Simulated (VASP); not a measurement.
## Pt: single point with PBEsol

The system is Pt.

```
Pt
1.0
     0.00000    1.95897    1.95897
     1.95897    0.00000    1.95897
     1.95897    1.95897    0.00000
Pt
1
Direct
  0.00000 0.00000 0.00000
```

```
Program             : VASP 6.6.1
Task                : single point
Functional          : PBEsol
Potentials or basis : VASP PAW PBE potentials, release 64 (Pt)
Cutoff              : 500 eV
k mesh              : 18 × 18 × 18
Occupations         : tetrahedron
Spin                : no spin polarisation
```

```yaml
Pressure: 0.0 GPa
Band_gap_on_the_k_mesh: zero (bands 5 and 6 overlap by 2.24 eV)
```

Levels at points of the mesh, in eV from the Fermi level:
| k point | band 2 | band 3 | band 4 | band 5 | band 6 | band 7 | band 8 | band 9 |
| --- | --- | --- | --- | --- | --- | --- | --- | --- |
| (0.00, 0.00, 0.00) | -3.80 | -3.80 | -3.80 | -1.61 | -1.61 | 14.64 | 19.61 | 19.61 |
| (0.50, 0.00, 0.00) | -3.86 | -3.86 | -0.54 | 0.07 | 0.07 | 5.85 | 14.19 | 18.98 |
| (0.50, 0.50, 0.00) | -6.66 | 0.04 | 0.52 | 0.52 | 1.72 | 8.88 | 11.36 | 11.36 |

Wall time 13 s on 1 thread of Intel Xeon 8481C, on a shared host, peak memory 0.15 GiB.

Caveat: the PAW data sets were made with another functional, which shifts forces and pressure a little; spin-orbit coupling is left out, which moves the levels of the heavy elements; tetrahedron occupations give inexact forces and stress in metals.
